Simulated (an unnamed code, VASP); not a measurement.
# One calculation of CaF3, two programs

INCAR

```
  ALGO = Normal
  EDIFF = 1E-6
  ENCUT = 520
  GGA = CA
  ISIF = 2
  ISMEAR = -1
  LASPH = True
  LCHARG = False
  LREAL = False
  LWAVE = False
  NBANDS = 24
  NELM = 60
  PREC = Accurate
  SIGMA = 0.1
```

The input KPOINTS:

```
k-points
0
Gamma
  9 9 9
```

The input POSCAR:

```
CaF3
1.0
   -1.8994070000      1.8994070000      3.2226830000
    1.8994070000     -1.8994070000      3.2226830000
    1.8994070000      1.8994070000     -3.2226830000
Ca F
1 3
Direct
    0.0000000000      0.0000000000      0.0000000000
    0.7500000000      0.2500000000      0.5000000000
    0.2565810013      0.7500000000      0.5065810013
    0.5000000000      0.5000000000      0.0000000000
```

Input for the unnamed code:

```yaml
crystal:
  lattice:
    - [-1.899407, 1.899407, 3.222683]
    - [1.899407, -1.899407, 3.222683]
    - [1.899407, 1.899407, -3.222683]
  atoms:
    - { symbol: Ca, position: [0.0, 0.0, 0.0] }
    - { symbol: F, position: [0.75, 0.25, 0.5] }
    - { symbol: F, position: [0.2565810013335741, 0.75, 0.5065810013335741] }
    - { symbol: F, position: [0.5, 0.5, 0.0] }
kpoints:
  mp_grid:
    grid: [9, 9, 9]
hamiltonian:
  xc: lda
  pseudopotentials:
    kind: paw
scf:
  occupations:
    method: fermi_dirac
output:
  forces: true
```

Alike in both runs: task single point; functional LDA; k mesh 9 × 9 × 9; no spin polarisation.

```csv
,VASP,unnamed code
version,VASP 6.6.1,unnamed code
potentials or method,"VASP PAW LDA potentials, release 64 (Ca_sv, F)","plane waves, PAW"
plane-wave cutoff (eV),520,420
occupations,"fermi-dirac, width 0.1 eV",fermi-dirac
valence electrons in the cell,31,31
```

The unnamed code gave:

- rms of the force components (eV/Å): 0.006

Q: What did VASP give for the same quantities?

A: rms of the force components (eV/Å): 0.007.

LDA's correlation is that of Perdew and Zunger in VASP and of Perdew and Wang (1992) in the unnamed code. Atom by atom the forces differ by 0.001 eV/Å (rms over components).
